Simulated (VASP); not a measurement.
A run of VASP 6.6.1 is set up as follows.

Contents of INCAR:

```
PREC = Accurate ; ENCUT = 500
EDIFF = 1E-6 ; ISMEAR = 0
SIGMA = 0.1 ; LREAL = F
LASPH = T ; NELM = 120
ALGO = Normal ; ISIF = 2
LWAVE = F ; LCHARG = F
GGA = PE ; NBANDS = 20
GGA_COMPAT = F
```

File KPOINTS:

```
Automatic mesh
0
Gamma
  4 4 4
```

The input POSCAR:

```
BiAsSe
1.0
    3.0947396600     -2.9148980800      0.0000000000
    3.0947396600      2.9148980800      0.0000000000
   -0.3228305700      0.0000000000      4.1764967700
Bi As Se
1 1 1
Direct
    0.0000000000      0.0000000000      0.0000000000
    0.4260000000      0.4260000000      0.6349999900
    0.5830000000      0.5830000000      0.4560000000
```

Potentials or basis: VASP PAW PBE potentials, release 64 (Bi_d, As, Se).

The run is started by

```sh
$ cat potpaw_PBE.64/Bi_d/POTCAR potpaw_PBE.64/As/POTCAR potpaw_PBE.64/Se/POTCAR > POTCAR
$ mpirun -np 1 vasp_std > vasp.out
```

**Question.** Estimate the pressure.

**Answer.** 170.3 GPa.

**Question.** What does it give for the largest force?

**Answer.** 186.807 eV/Å.

**Question.** Estimate the band gap on the k mesh.

**Answer.** Zero (bands 13 and 14 overlap by 0.13 eV).

Stress tensor (GPa, compression positive):
```
 330.84    0.00 -237.22
   0.00    3.71    0.00
-237.22    0.00  176.27
```

Caveat: the k points lie up to 0.38 Å⁻¹ apart; atoms lie so close that the PAW spheres overlap strongly, which falsifies energies and pressures; spin-orbit coupling is left out, which moves the levels of the heavy elements; forces of over 1 eV/Å act on the atoms, so gaps and moduli don't describe the material at rest.

The PBE single point behind this (3 atoms in its input) took 30 s of wall time on one MPI rank of Intel Xeon 8481C. The host was shared, so the time is rough.
